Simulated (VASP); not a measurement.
Here is a VASP 6.6.1 calculation.

Contents of INCAR:

```
ALGO     = Normal         # electronic algorithm
EDIFF    = 1E-6           # SCF threshold, eV
ENCUT    = 600            # plane-wave cutoff, eV
GGA      = PE             # functional
GGA_COMPAT= F            
ISIF     = 2              # what is computed and relaxed
ISMEAR   = 0              # smearing method
LASPH    = T              # aspherical terms in the spheres
LCHARG   = F              # write CHGCAR
LREAL    = F              # projectors in reciprocal space
LWAVE    = F              # write WAVECAR
NBANDS   = 24             # bands
NELM     = 120            # most SCF steps
PREC     = Accurate       # precision mode
SIGMA    = 0.1            # smearing width, eV
```

The input KPOINTS:

```
k-points
0
Gamma
  4 4 4
```

POSCAR

```
NaOs3
1.0
    4.5038780595      0.0000000000      0.0000000000
    0.0000000000      4.5038780595      0.0000000000
    0.0000000000      0.0000000000      4.5038780595
Na Os
1 3
Direct
    0.0000000000      0.0000000000      0.0000000000
    0.5000000000      0.0000000000      0.0000000000
    0.0000000000      0.5000000000      0.0000000000
    0.0000000000      0.0000000000      0.5000000000
```

Potentials or basis: VASP PAW PBE potentials, release 64 (Na_pv, Os).

Launch:

```bash
$ cat potpaw_PBE.64/Na_pv/POTCAR potpaw_PBE.64/Os/POTCAR > POTCAR
$ mpirun -np 1 vasp_std > vasp.out
```

(1) Estimate the band gap on the k mesh.

(2) What does it give for the pressure?

Results:

(1) zero (an odd number of electrons rules out a gap without spin polarisation).

(2) 0.4 GPa.

Caveat: spin-orbit coupling is left out, which moves the levels of the heavy elements.

The PBE single point behind this (4 atoms in its input) took 24 s on one MPI rank of Intel Xeon (Emerald Rapids). The host was shared with other jobs.
